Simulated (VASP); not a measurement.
Set up this calculation in VASP 6.6.1, as the native input.

* Task: electric field gradients
* Functional: PBE
* Potentials or basis: VASP PAW PBE potentials, release 64 (Li_sv, P, S)
* Cutoff: 520 eV
* k mesh: 5 × 5 × 5
* Occupations: fermi-dirac, width 0.02 eV
* Spin: no spin polarisation
* Dipole correction: no
* Further INCAR settings: ALGO = Normal; EDIFF = 1e-08; NBANDS = 37

The structure of LiPS3 lies in POSCAR:

```
LiPS3
1.0
    5.5578000000     -3.5035000000      0.0000000000
    5.5578000000      3.5035000000      0.0000000000
   -3.7957900000      0.0000000000      5.3074400000
Li P S
2 2 6
Direct
    0.7593000000      0.2407000000      0.0000000000
    0.2407000000      0.7593000000      0.0000000000
    0.1539000000      0.1539000000      0.5806000000
    0.8461000000      0.8461000000      0.4194000000
    0.2212000000      0.7788000000      0.5000000000
    0.7788000000      0.2212000000      0.5000000000
    0.1978000000      0.1978000000      0.3261000000
    0.8022000000      0.8022000000      0.6739000000
    0.3192000000      0.3192000000      0.9385000000
    0.6808000000      0.6808000000      0.0615000000
```

One way to write it, as run:

INCAR

```
PREC = Accurate
ENCUT = 520
EDIFF = 1E-8
ISMEAR = -1
SIGMA = 0.02
LREAL = False
LASPH = True
NELM = 80
ALGO = Normal
ISIF = 2
LWAVE = False
LCHARG = False
GGA = PE
LEFG = True
NBANDS = 37
```

KPOINTS

```
Automatic mesh
0
Gamma
  5 5 5
```

Potentials or basis: VASP PAW PBE potentials, release 64 (Li_sv, P, S).

Run with:

```bash
$ cat potpaw_PBE.64/Li_sv/POTCAR potpaw_PBE.64/P/POTCAR potpaw_PBE.64/S/POTCAR > POTCAR
$ mpirun -np 1 vasp_std > vasp.out
```

It gave:

* Largest force: 0.654 eV/Å
* Band gap on the k mesh: 1.88 eV (least direct gap 2.25 eV)
* Largest electric field gradient by atom: Li +1.2; P -45.3; S -196.3, +181.0, +179.4 (each value once) V/Å²

Caveat: without QUAD_EFG the Cq values of the log hold for a quadrupole moment of 1 mb, not for the nuclei.

Wall time 16 min on 1 thread of Intel Xeon 8481C, on a shared host, peak memory 0.48 GiB.
